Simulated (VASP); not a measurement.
# Rh (Fm-3m) in VASP: single point with PBEsol+D3(BJ)

Aim: the single point of Rh with PBEsol+D3(BJ).

Program: VASP 6.6.1. These are calculated values, not measurements. Logs are shortened: lines on timing, memory, paths and dates and some standing lists are left out, and cuts for length are marked.

**1. The cell of the first run**

It takes space group Fm-3m (No. 225, cubic). Conventional cell: a = 3.749 Å, b = 3.749 Å, c = 3.749 Å, α = 90.00°, β = 90.00°, γ = 90.00°. Within 3.5 Å of Rh (site symmetry m-3m) lie 12 Rh at 2.65 Å.

**2. Single point, PBEsol+D3(BJ)**

File INCAR:

```
PREC     = Accurate       # precision mode
ENCUT    = 500            # plane-wave cutoff, eV
EDIFF    = 1E-6           # SCF threshold, eV
ISMEAR   = 0              # smearing method
SIGMA    = 0.1            # smearing width, eV
LREAL    = False          # projectors in reciprocal space
LASPH    = True           # aspherical terms in the spheres
NELM     = 120            # most SCF steps
ALGO     = Normal         # electronic algorithm
ISIF     = 2              # what is computed and relaxed
LWAVE    = False          # write WAVECAR
LCHARG   = True           # write CHGCAR
GGA      = PS             # functional
IVDW     = 12             # dispersion correction
LELF     = True           # ELF
LVHAR    = True         
NBANDS   = 14             # bands
GGA_COMPAT= False
```

File KPOINTS:

```
Automatic mesh
0
Gamma
  18 18 18
```

File POSCAR:

```
Rh
1.0
    0.0000000000      1.8745701367      1.8745701367
    1.8745701367      0.0000000000      1.8745701367
    1.8745701367      1.8745701367      0.0000000000
Rh
1
Direct
    0.0000000000      0.0000000000      0.0000000000
```

Potentials or basis: VASP PAW PBE potentials, release 64 (Rh_pv).

Started as:

```sh
$ cat potpaw_PBE.64/Rh_pv/POTCAR > POTCAR
$ mpirun -np 1 vasp_std > vasp.out
```

OUTCAR:

```text
PREC = Accurate
   ENCUT = 500
   EDIFF = 1E-6
   ISMEAR = 0
   LREAL = False
   LASPH = True
   NELM = 120
   ISIF = 2
   GGA = PS
   IVDW = 12
 IVDW          = 12

 ion  position               nearest neighbor table
   1  0.000  0.000  0.000-

  LATTYP: Found a face centered cubic cell.
 ALAT       =     3.7491402734

  Lattice vectors:

 A1 = (   0.0000000000,   1.8745701367,   1.8745701367)
 A2 = (   1.8745701367,   0.0000000000,   1.8745701367)
 A3 = (   1.8745701367,   1.8745701367,   0.0000000000)

Analysis of symmetry for initial positions (statically):
=====================================================================
 Subroutine PRICEL returns:
 Original cell was already a primitive cell.

 Routine SETGRP: Setting up the symmetry group for a
 face centered cubic supercell.

 Subroutine GETGRP returns: Found 48 space group operations
 (whereof 48 operations were pure point group operations)
 out of a pool of 48 trial point group operations.

The static configuration has the point symmetry O_h .

Analysis of symmetry for dynamics (positions and initial velocities):
=====================================================================
 Subroutine PRICEL returns:
 Original cell was already a primitive cell.

 Routine SETGRP: Setting up the symmetry group for a
 face centered cubic supercell.

 Subroutine GETGRP returns: Found 48 space group operations
 (whereof 48 operations were pure point group operations)
 out of a pool of 48 trial point group operations.

The dynamic configuration has the point symmetry O_h .

 Subroutine INISYM returns: Found 48 space group operations
 (whereof 48 operations are pure point group operations),
 and found     1 'primitive' translations

----------------------------------------------------------------------------------------

                                     Primitive cell

  volume of cell :      13.1745

  direct lattice vectors                    reciprocal lattice vectors
     0.000000000  1.874570137  1.874570137    -0.266727817  0.266727817  0.266727817
     1.874570137  0.000000000  1.874570137     0.266727817 -0.266727817  0.266727817
     1.874570137  1.874570137  0.000000000     0.266727817  0.266727817 -0.266727817

  length of vectors
     2.651042511  2.651042511  2.651042511     0.461986130  0.461986130  0.461986130

  position of ions in fractional coordinates (direct lattice)
     0.000000000  0.000000000  0.000000000

  ion indices of the primitive-cell ions
   primitive index   ion index
                 1           1

----------------------------------------------------------------------------------------

 KPOINTS: Automatic mesh

Automatic generation of k-mesh.
 Grid dimensions read from file:
 generate k-points for:   18   18   18

 Generating k-lattice:

  Cartesian coordinates                     Fractional coordinates (reciprocal lattice)
    -0.014818212  0.014818212  0.014818212     0.055555556  0.000000000  0.000000000
     0.014818212 -0.014818212  0.014818212     0.000000000  0.055555556  0.000000000
     0.014818212  0.014818212 -0.014818212     0.000000000  0.000000000  0.055555556

  Length of vectors
     0.025665896  0.025665896  0.025665896

  Shift w.r.t. Gamma in fractional coordinates (k-lattice)
     0.000000000  0.000000000  0.000000000

 Subroutine IBZKPT returns following result:
 ===========================================

 Found    195 irreducible k-points:

 Following reciprocal coordinates:
            Coordinates               Weight
  0.000000  0.000000  0.000000      1.000000
  0.055556  0.000000  0.000000      8.000000
  0.111111  0.000000  0.000000      8.000000
  0.166667  0.000000  0.000000      8.000000
  0.222222  0.000000  0.000000      8.000000
  0.277778  0.000000  0.000000      8.000000
[... 16 lines left out ...]
 -0.277778  0.055556  0.000000     24.000000
 -0.222222  0.055556  0.000000     24.000000
 [... further k-points ...]
   k-points           NKPTS =    195   k-points in BZ     NKDIM =    195   number of bands    NBANDS=     14
   number of dos      NEDOS =    301   number of ions     NIONS =      1
   total plane-waves  NPLWV =   8000
   dimension x,y,z NGX =    20 NGY =   20 NGZ =   20
   dimension x,y,z NGXF=    40 NGYF=   40 NGZF=   40
   ions per type =               1
   NGX,Y,Z   is equivalent  to a cutoff of  12.54, 12.54, 12.54 a.u.
   NGXF,Y,Z  is equivalent  to a cutoff of  25.08, 25.08, 25.08 a.u.
 SYSTEM =  unknown system
   PREC   = accura    normal or accurate (medium, high low for compatibility)
   ISTART =      0    job   : 0-new  1-cont  2-samecut
   ICHARG =      2    charge: 1-file 2-atom 10-const
   ISPIN  =      1    spin polarized calculation?
   LNONCOLLINEAR =      F non collinear calculations
   LSORBIT =      F    spin-orbit coupling
   LASPH  =      T    aspherical Exc in radial PAW
   ENCUT  =  500.0 eV  36.75 Ry    6.06 a.u.   4.83  4.83  4.83*2*pi/ulx,y,z
   NELM   =    120;   NELMIN=  2; NELMDL= -5     # of ELM steps
   EDIFF  = 0.1E-05   stopping-criterion for ELM
   LREAL  =      F    real-space projection
   EDIFFG = 0.1E-04   stopping-criterion for IOM
   NSW    =      0    number of steps for IOM
   IBRION =     -1    ionic relax: 0-MD 1-quasi-New 2-CG
   NFREE  =      0    steps in history (QN), initial steepest desc. (CG)
   ISIF   =      2    stress and relaxation
   ISYM   =      2    0-nonsym 1-usesym 2-fastsym
   POTIM  = 0.5000    time-step for ionic-motion
   TEBEG  =    0.0;   TEEND  =   0.0 temperature during run
   PSTRESS=    0.0 pullay stress
   NELECT =      15.0000    total number of electrons
   NUPDOWN=      -1.0000    fix difference up-down
   EMIN   =  10.00;   EMAX   =-10.00  energy-range for DOS
   EFERMI =   0.00;   METHOD = LEGACY
   ISMEAR =     0;   SIGMA  =   0.10  broadening in eV -4-tet -1-fermi 0-gaus
   EFERMI_NEDOS =   21; number of points for ismear=-14 and -15
   IALGO  =     38    algorithm
   IMIX   =      4    mixing-type and parameters
     AMIX     =   0.40;   BMIX     =  1.00
     AMIX_MAG =   1.60;   BMIX_MAG =  1.00
  volume/ion in A,a.u.               =      13.17        88.91
  Fermi-wavevector in a.u.,A,eV,Ry     =   1.709465  3.230421 39.759907  2.922271
  Thomas-Fermi vector in A             =   2.787944
   LORBIT       =      0    0 simple, 1 ext, 2 COOP (PROOUT), +10 PAW based schemes
   GGA     = PS    functional components
   LHFCALC =     F    Hartree Fock is set to
   AEXX    =    0.0000 exact exchange contribution
   IVDW    =    12    specifies the selected vdW correction
   LEPSILON=     F    determine dielectric tensor
   LRPA    =     F    only Hartree local field effects (RPA)
 non-spin polarized calculation
 Gauss-broadening in eV      SIGMA  =   0.10
  energy-cutoff  :      500.00
  volume of cell :       13.17
 maximum number of plane-waves:       347
   NGX =  9   NGY =  9   NGZ =  9

 number of electron      15.0000001 magnetization

 Free energy of the ion-electron system (eV)
  ---------------------------------------------------
  ext. energy  EPLUGINS =         0.00000000
  ---------------------------------------------------
  free energy    TOTEN  =        -8.13331975 eV

  energy without entropy =       -8.12700218  energy(sigma->0) =       -8.13016097

 E-fermi :  12.5650     XC(G=0): -14.4955

 val. band max:       12.5572155401   @ k =   0.5000   0.2222   0.1111
 cond. band min:      12.5674298003   @ k =   0.5000   0.3889   0.0556
 fundamental gap:      0.0102142602
 Fermi energy:        12.5650089769

 k-point     1 :       0.0000    0.0000    0.0000
  band No.  band energies     occupation
      1     -33.8564      2.00000
      2     -33.8564      2.00000
      3     -33.8564      2.00000
      4       4.1825      2.00000
      5       9.2468      2.00000
      6       9.2468      2.00000
      7       9.2468      2.00000
      8      11.5052      2.00000
      9      11.5052      2.00000
     10      28.4491      0.00000
     11      32.7900      0.00000
     12      34.1453      0.00000
     13      34.1453      0.00000
     14      34.1453      0.00000

 k-point     2 :       0.0556    0.0000    0.0000
  band No.  band energies     occupation
      1     -33.8832      2.00000
      2     -33.8600      2.00000
      3     -33.8600      2.00000
      4       4.3127      2.00000
      5       9.1863      2.00000
      6       9.2990      2.00000
      7       9.2990      2.00000
      8      11.4746      2.00000
      9      11.4746      2.00000
     10      28.6470      0.00000
     11      32.7878      0.00000
     12      33.4414      0.00000
     13      34.3419      0.00000
     14      34.3419      0.00000

 k-point     3 :       0.1111    0.0000    0.0000
  band No.  band energies     occupation
      1     -33.9598      2.00000
      2     -33.8702      2.00000
      3     -33.8702      2.00000
      4       4.6856      2.00000
      5       9.0355      2.00000
      6       9.4355      2.00000
      7       9.4355      2.00000
      8      11.4083      2.00000
      9      11.4083      2.00000
     10      29.1814      0.00000
     11      31.9708      0.00000
     12      32.7953      0.00000
     13      34.9135      0.00000
     14      34.9135      0.00000
[... 324 lines left out ...]
 k-point    23 :      -0.2778    0.0556    0.0000
  band No.  band energies     occupation
      1     -34.4117      2.00000
      2     -33.9610      2.00000
      3     -33.9236      2.00000
      4       6.3098      2.00000
      5       9.3929      2.00000
      6       9.6106      2.00000
      7       9.6207      2.00000
      8      11.6831      2.00000
      9      12.5011      1.63419
     10      26.5612      0.00000
     11      29.9152      0.00000
     12      32.7926      0.00000
     13      35.7124      0.00000
     14      37.9970      0.00000

 k-point    24 :      -0.2222    0.0556    0.0000
  band No.  band energies     occupation
      1     -34.2694      2.00000
      2     -33.9401      2.00000
      3     -33.9029      2.00000
      4       6.0671      2.00000
      5       8.8808      2.00000
      6       9.6658      2.00000
      7       9.7219      2.00000
      8      11.2847      2.00000
      9      12.0204      2.00000
     10      28.2533      0.00000
     11      30.3800      0.00000
     12      32.7925      0.00000
     13      35.9007      0.00000
     14      37.7240      0.00000

 [... further k-points ...]

------------------------ aborting loop because EDIFF is reached ----------------------------------------

 Edisp (eV)   -0.63497

 E8    (eV) :    -0.4277

  FORCE on cell =-STRESS in cart. coord.  units (eV):
  Direction    XX          YY          ZZ          XY          YZ          ZX
  --------------------------------------------------------------------------------------
  -------------------------------------------------------------------------------------
  Total      -0.00748    -0.00748    -0.00748     0.00000     0.00000     0.00000
  in kB      -0.90951    -0.90951    -0.90951     0.00000     0.00000     0.00000
  external pressure =       -0.91 kB  Pullay stress =        0.00 kB

 VOLUME and BASIS-vectors are now :
 -----------------------------------------------------------------------------
  energy-cutoff  :      500.00
  volume of cell :       13.17
      direct lattice vectors                 reciprocal lattice vectors
     0.000000000  1.874570137  1.874570137    -0.266727817  0.266727817  0.266727817
     1.874570137  0.000000000  1.874570137     0.266727817 -0.266727817  0.266727817
     1.874570137  1.874570137  0.000000000     0.266727817  0.266727817 -0.266727817

 POSITION                                       TOTAL-FORCE (eV/Angst)
 -----------------------------------------------------------------------------------
      0.00000      0.00000      0.00000        -0.000000     -0.000000      0.000000
 -----------------------------------------------------------------------------------
    total drift:                                0.000000      0.000000      0.000000

  FREE ENERGIE OF THE ION-ELECTRON SYSTEM (eV)
  ---------------------------------------------------
  free  energy   TOTEN  =        -8.7682866114 eV

  energy  without entropy=       -8.7619690465  energy(sigma->0) =       -8.76512783
```

Wall time 24 s (1 thread of Intel Xeon (Emerald Rapids), shared host); peak memory 0.16 GiB.

Results:

```yaml
Free_energy: -8.7683 eV
Pressure: -0.1 GPa
Band_gap_on_the_k_mesh: zero (an odd number of electrons rules out a gap without spin polarisation)
Dispersion_energy_per_atom: -0.635 eV
```

Levels at points of the mesh, in eV from the Fermi level:
```csv
k point,band 3,band 4,band 5,band 6,band 7,band 8,band 9,band 10,band 11,band 12
"(0.00, 0.00, 0.00)",-46.42,-8.38,-3.32,-3.32,-3.32,-1.06,-1.06,15.88,20.22,21.58
"(0.50, 0.00, 0.00)",-46.54,-6.54,-3.40,-3.40,0.60,0.61,0.61,9.03,15.41,20.23
"(0.50, 0.50, 0.00)",-46.73,-6.77,-6.39,0.59,1.06,1.06,3.23,12.77,13.47,13.47
```

Caveat: the PAW data sets were made with another functional, which shifts forces and pressure a little.
